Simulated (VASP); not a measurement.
# BN (P4_2/mnm) in VASP: a series of runs, part 3 of 3

VASP 6.6.1.

### Step 4. Single point, PBEsol

This run uses another cell than the first one, of 5.73 Å³/atom.

File INCAR:

```
SYSTEM = BN
  ALGO = Normal
  EDIFF = 1E-7
  ENCUT = 520
  GGA = PS
  ISIF = 2
  ISMEAR = 0
  LASPH = .TRUE.
  LCHARG = .FALSE.
  LREAL = .FALSE.
  LWAVE = .FALSE.
  NBANDS = 26
  NELM = 80
  PREC = Accurate
  SIGMA = 0.05
```

File KPOINTS:

```
k-points
0
G
  6 6 10
  0 0 0
```

File POSCAR:

```
BN
1.0
    4.5302000000      0.0000000000      0.0000000000
    0.0000000000      4.5302000000      0.0000000000
    0.0000000000      0.0000000000      2.2335000000
B N
4 4
Direct
    0.1741337327      0.8258662673      0.5000000000
    0.3258662673      0.3258662673      0.0000000000
    0.6741337327      0.6741337327      0.0000000000
    0.8258662673      0.1741337327      0.5000000000
    0.8123909516      0.8123909516      0.5000000000
    0.3123909516      0.6876090484      0.0000000000
    0.6876090484      0.3123909516      0.0000000000
    0.1876090484      0.1876090484      0.5000000000
```

Potentials or basis: VASP PAW PBE potentials, release 64 (B, N).

Started as:

```console
cat potpaw_PBE.64/B/POTCAR potpaw_PBE.64/N/POTCAR > POTCAR
mpirun -np 1 vasp_std > vasp.out
```

OUTCAR:

```text
SYSTEM = BN
   EDIFF = 1E-7
   ENCUT = 520
   GGA = PS
   ISIF = 2
   ISMEAR = 0
   LASPH = .TRUE.
   LREAL = .FALSE.
   NELM = 80
   PREC = Accurate

 ion  position               nearest neighbor table
   1  0.174  0.826  0.500-   6 1.43   6 1.43   8 1.64   5 1.64
   2  0.326  0.326  0.000-   8 1.43   8 1.43   6 1.64   7 1.64
   3  0.674  0.674  0.000-   5 1.43   5 1.43   7 1.64   6 1.64
   4  0.826  0.174  0.500-   7 1.43   7 1.43   8 1.64   5 1.64
   5  0.812  0.812  0.500-   3 1.43   3 1.43   4 1.64   1 1.64
   6  0.312  0.688  0.000-   1 1.43   1 1.43   3 1.64   2 1.64
   7  0.688  0.312  0.000-   4 1.43   4 1.43   2 1.64   3 1.64
   8  0.188  0.188  0.500-   2 1.43   2 1.43   4 1.64   1 1.64

  LATTYP: Found a simple tetragonal cell.
 ALAT       =     4.5302000000
 C/A-ratio  =     0.4930245905

  Lattice vectors:

 A1 = (   4.5302000000,   0.0000000000,   0.0000000000)
 A2 = (   0.0000000000,   4.5302000000,   0.0000000000)
 A3 = (   0.0000000000,   0.0000000000,   2.2335000000)

Analysis of symmetry for initial positions (statically):
=====================================================================
 Subroutine PRICEL returns:
 Original cell was already a primitive cell.

 Routine SETGRP: Setting up the symmetry group for a
 simple tetragonal supercell.

 Subroutine GETGRP returns: Found 16 space group operations
 (whereof  8 operations were pure point group operations)
 out of a pool of 16 trial point group operations.

The static configuration has the point symmetry D_2h.
 The point group associated with its full space group is D_4h.

Analysis of symmetry for dynamics (positions and initial velocities):
=====================================================================
 Subroutine PRICEL returns:
 Original cell was already a primitive cell.

 Routine SETGRP: Setting up the symmetry group for a
 simple tetragonal supercell.

 Subroutine GETGRP returns: Found 16 space group operations
 (whereof  8 operations were pure point group operations)
 out of a pool of 16 trial point group operations.

The dynamic configuration has the point symmetry D_2h.
 The point group associated with its full space group is D_4h.

 Subroutine INISYM returns: Found 16 space group operations
 (whereof  8 operations are pure point group operations),
 and found     1 'primitive' translations

----------------------------------------------------------------------------------------

                                     Primitive cell

  volume of cell :      45.8375

  direct lattice vectors                    reciprocal lattice vectors
     4.530200000  0.000000000  0.000000000     0.220740806  0.000000000  0.000000000
     0.000000000  4.530200000  0.000000000     0.000000000  0.220740806  0.000000000
     0.000000000  0.000000000  2.233500000     0.000000000  0.000000000  0.447727782

  length of vectors
     4.530200000  4.530200000  2.233500000     0.220740806  0.220740806  0.447727782

  position of ions in fractional coordinates (direct lattice)
     0.174133733  0.825866267  0.500000000
     0.325866267  0.325866267  0.000000000
     0.674133733  0.674133733  0.000000000
[... 47 lines left out ...]
  0.333333  0.000000  0.000000      4.000000
  0.500000  0.000000  0.000000      2.000000
  0.166667  0.166667  0.000000      4.000000
  0.333333  0.166667  0.000000      8.000000
[... 16 lines left out ...]
  0.333333  0.000000  0.200000      8.000000
  0.500000  0.000000  0.200000      4.000000
 [... further k-points ...]
   k-points           NKPTS =     60   k-points in BZ     NKDIM =     60   number of bands    NBANDS=     26
   number of dos      NEDOS =    301   number of ions     NIONS =      8
   total plane-waves  NPLWV =  23328
   dimension x,y,z NGX =    36 NGY =   36 NGZ =   18
   dimension x,y,z NGXF=    72 NGYF=   72 NGZF=   36
   ions per type =               4   4
   NGX,Y,Z   is equivalent  to a cutoff of  13.21, 13.21, 13.40 a.u.
   NGXF,Y,Z  is equivalent  to a cutoff of  26.42, 26.42, 26.80 a.u.
 SYSTEM =  BN
   PREC   = accura    normal or accurate (medium, high low for compatibility)
   ISTART =      0    job   : 0-new  1-cont  2-samecut
   ICHARG =      2    charge: 1-file 2-atom 10-const
   ISPIN  =      1    spin polarized calculation?
   LNONCOLLINEAR =      F non collinear calculations
   LSORBIT =      F    spin-orbit coupling
   LASPH  =      T    aspherical Exc in radial PAW
   ENCUT  =  520.0 eV  38.22 Ry    6.18 a.u.   8.42  8.42  4.15*2*pi/ulx,y,z
   NELM   =     80;   NELMIN=  2; NELMDL= -5     # of ELM steps
   EDIFF  = 0.1E-06   stopping-criterion for ELM
   LREAL  =      F    real-space projection
   EDIFFG = 0.1E-05   stopping-criterion for IOM
   NSW    =      0    number of steps for IOM
   IBRION =     -1    ionic relax: 0-MD 1-quasi-New 2-CG
   NFREE  =      0    steps in history (QN), initial steepest desc. (CG)
   ISIF   =      2    stress and relaxation
   ISYM   =      2    0-nonsym 1-usesym 2-fastsym
   POTIM  = 0.5000    time-step for ionic-motion
   TEBEG  =    0.0;   TEEND  =   0.0 temperature during run
   PSTRESS=    0.0 pullay stress
   NELECT =      32.0000    total number of electrons
   NUPDOWN=      -1.0000    fix difference up-down
   EMIN   =  10.00;   EMAX   =-10.00  energy-range for DOS
   EFERMI =   0.00;   METHOD = LEGACY
   ISMEAR =     0;   SIGMA  =   0.05  broadening in eV -4-tet -1-fermi 0-gaus
   EFERMI_NEDOS =   21; number of points for ismear=-14 and -15
   IALGO  =     38    algorithm
   IMIX   =      4    mixing-type and parameters
     AMIX     =   0.40;   BMIX     =  1.00
     AMIX_MAG =   1.60;   BMIX_MAG =  1.00
  volume/ion in A,a.u.               =       5.73        38.67
  Fermi-wavevector in a.u.,A,eV,Ry     =   1.452283  2.744417 28.696400  2.109126
  Thomas-Fermi vector in A             =   2.569683
   LORBIT       =      0    0 simple, 1 ext, 2 COOP (PROOUT), +10 PAW based schemes
   GGA     = PS    functional components
   LHFCALC =     F    Hartree Fock is set to
   AEXX    =    0.0000 exact exchange contribution
   IVDW    =     0    specifies the selected vdW correction
   LEPSILON=     F    determine dielectric tensor
   LRPA    =     F    only Hartree local field effects (RPA)
 non-spin polarized calculation
 Gauss-broadening in eV      SIGMA  =   0.05
  energy-cutoff  :      520.00
  volume of cell :       45.84
 maximum number of plane-waves:      1256
 NGX is ok and might be reduce to    36

 number of electron      31.9999993 magnetization

 Free energy of the ion-electron system (eV)
  ---------------------------------------------------
  ext. energy  EPLUGINS =         0.00000000
  ---------------------------------------------------
  free energy    TOTEN  =       -69.54311296 eV

  energy without entropy =      -69.54311296  energy(sigma->0) =      -69.54311296

 E-fermi :   8.6432     XC(G=0): -13.0314

 val. band max:        8.4011663751   @ k =   0.0000   0.0000   0.0000
 cond. band min:      12.0045814224   @ k =   0.0000   0.0000   0.3000
 fundamental gap:      3.6034150473
 Fermi energy:         8.6431666030

 k-point     1 :       0.0000    0.0000    0.0000
  band No.  band energies     occupation
      1     -13.2555      2.00000
      2      -9.7153      2.00000
      3      -9.7153      2.00000
      4      -8.8686      2.00000
      5      -3.8865      2.00000
      6      -2.3838      2.00000
[... 685 lines left out ...]
     25      22.2666      0.00000
     26      22.2666      0.00000

 [... further k-points ...]

------------------------ aborting loop because EDIFF is reached ----------------------------------------

  FORCE on cell =-STRESS in cart. coord.  units (eV):
  Direction    XX          YY          ZZ          XY          YZ          ZX
  --------------------------------------------------------------------------------------
  -------------------------------------------------------------------------------------
  Total       -3.9990642     -3.9990642     46.7725628      0.0000000      0.0000000      0.0000000
  in kB     -139.7810343   -139.7810343   1634.8617792      0.0000000      0.0000000      0.0000000
  external PRESSURE =     451.7665702 kB  Pullay stress =       0.0000000 kB

 VOLUME and BASIS-vectors are now :
 -----------------------------------------------------------------------------
  energy-cutoff  :      520.00
  volume of cell :       45.84
      direct lattice vectors                 reciprocal lattice vectors
     4.530200000  0.000000000  0.000000000     0.220740806  0.000000000  0.000000000
     0.000000000  4.530200000  0.000000000     0.000000000  0.220740806  0.000000000
     0.000000000  0.000000000  2.233500000     0.000000000  0.000000000  0.447727782

 POSITION                                       TOTAL-FORCE (eV/Angst)
 -----------------------------------------------------------------------------------
      0.78886      3.74134      1.11675        -0.797918      0.797918     -0.000000
      1.47624      1.47624      0.00000         0.797918      0.797918     -0.000000
      3.05396      3.05396      0.00000        -0.797918     -0.797918      0.000000
      3.74134      0.78886      1.11675         0.797918     -0.797918      0.000000
      3.68029      3.68029      1.11675         1.282499      1.282499      0.000000
      1.41519      3.11501      0.00000         1.282499     -1.282499     -0.000000
      3.11501      1.41519      0.00000        -1.282499      1.282499     -0.000000
      0.84991      0.84991      1.11675        -1.282499     -1.282499     -0.000000
 -----------------------------------------------------------------------------------
    total drift:                                0.000000      0.000000      0.000000

  FREE ENERGIE OF THE ION-ELECTRON SYSTEM (eV)
  ---------------------------------------------------
  free  energy   TOTEN  =       -69.5431129586 eV

  energy  without entropy=      -69.5431129586  energy(sigma->0) =      -69.54311296
```

Run time: 75 s. Hardware: 1 thread of Intel Xeon Platinum 8375C at 2.90GHz (Ice Lake), shared host; peak memory 0.18 GiB.

Results:

- Free energy: -69.5431 eV
- Pressure: 45.2 GPa
- Largest force: 1.814 eV/Å
- Band gap on the k mesh: 3.60 eV (least direct gap 4.80 eV)

Forces on the atoms (eV/Å):
```
B   -0.798  0.798  0.000
B    0.798  0.798  0.000
B   -0.798 -0.798  0.000
B    0.798 -0.798  0.000
N    1.282  1.282  0.000
N    1.282 -1.282  0.000
N   -1.282  1.282  0.000
N   -1.282 -1.282  0.000
```

Caveat: the stress differs along the axes, from -14 to 163 GPa; the PAW data sets were made with another functional, which shifts forces and pressure a little. A k mesh can miss the band edges.

### Step 5. Single point, PBEsol

This run uses another cell than the first one, of 5.77 Å³/atom.

File INCAR:

```
SYSTEM = BN
PREC = Accurate
ENCUT = 520
EDIFF = 1E-6
ISMEAR = 0
SIGMA = 0.05
LREAL = .False.
LASPH = .True.
NELM = 60
ALGO = Normal
ISIF = 2
LWAVE = .False.
LCHARG = .False.
GGA = PS
NBANDS = 26
```

File KPOINTS:

```
Automatic mesh
0
Gamma
  6 6 10
  0 0 0
```

Changes to POSCAR since step 4:

```diff
@@ -2,5 +2,5 @@
 1.0
-    4.5302000000      0.0000000000      0.0000000000
-    0.0000000000      4.5302000000      0.0000000000
-    0.0000000000      0.0000000000      2.2335000000
+    4.2663000000      0.0000000000      0.0000000000
+    0.0000000000      4.2663000000      0.0000000000
+    0.0000000000      0.0000000000      2.5380337638
 B N
```

Started as:

```console
cat potpaw_PBE.64/B/POTCAR potpaw_PBE.64/N/POTCAR > POTCAR
mpirun -np 1 vasp_std > vasp.out
```

Wall time 58 s (1 thread of Intel Xeon Platinum 8375C at 2.90GHz (Ice Lake), shared host); peak memory 0.18 GiB.

The run converged. Its results:

| Item | Value |
| --- | --- |
| Free energy | -72.1813 eV |
| Pressure | 25.1 GPa |
| Largest force | 0.590 eV/Å |
| Band gap on the k mesh | 4.48 eV (least direct gap 5.64 eV) |

Forces in eV/Å, atoms in the order of the input:
```
B    0.134 -0.134  0.000
B   -0.134 -0.134  0.000
B    0.134  0.134  0.000
B   -0.134  0.134  0.000
N   -0.417 -0.417  0.000
N   -0.417  0.417  0.000
N    0.417 -0.417  0.000
N    0.417  0.417  0.000
```

Stress tensor (GPa, compression positive):
```
33.75  0.00  0.00
 0.00 33.75  0.00
 0.00  0.00  7.67
```

Levels at points of the mesh, in eV from the valence-band top:
```csv
k point,band 14,band 15,band 16,band 17,band 18,band 19
"(0.00, 0.00, 0.00)",-0.50,0.00,0.00,6.44,7.12,8.72
"(0.50, 0.00, 0.00)",-1.77,-1.43,-1.43,7.51,7.51,8.66
"(0.50, 0.50, 0.00)",-2.99,-2.69,-2.69,7.73,7.73,8.00
"(0.00, 0.00, 0.50)",-4.54,-3.76,-3.76,6.32,6.32,10.76
"(0.50, 0.00, 0.50)",-4.07,-2.29,-2.29,7.02,7.02,9.02
"(0.50, 0.50, 0.50)",-3.41,-2.71,-2.71,6.36,6.36,7.47
```

Caveat: the stress differs along the axes, from 8 to 34 GPa; the PAW data sets were made with another functional, which shifts forces and pressure a little.

### Step 6. Summary

```csv
cell,gap on the mesh (eV),pressure (GPa),largest force (eV/Å)
"a = 4.299, b = 4.299, c = 2.462 Å, 8 atoms",4.52,33.2,0.12
"a = 4.431, b = 4.431, c = 2.310 Å, 8 atoms",4.19,42.6,1.25
"a = 4.530, b = 4.530, c = 2.233 Å, 8 atoms",3.60,45.2,1.81
"a = 4.266, b = 4.266, c = 2.538 Å, 8 atoms",4.48,25.1,0.59
```

Alike in all rows: task single point; level PBEsol; potentials or basis VASP PAW PBE potentials, release 64 (B, N); no spin polarisation; k mesh 6 × 6 × 10; cutoff (eV) 520; smearing gaussian 0.05 eV.

Caveats: the PAW data sets were made with another functional, which shifts forces and pressure a little; the stress differs along the axes, from 29 to 41 GPa (at least some runs); the stress differs along the axes, from 4 to 120 GPa (at least some runs); the stress differs along the axes, from -14 to 163 GPa (at least some runs); the stress differs along the axes, from 8 to 34 GPa (at least some runs).

Absolute energies hang on the potentials; compare differences alone.
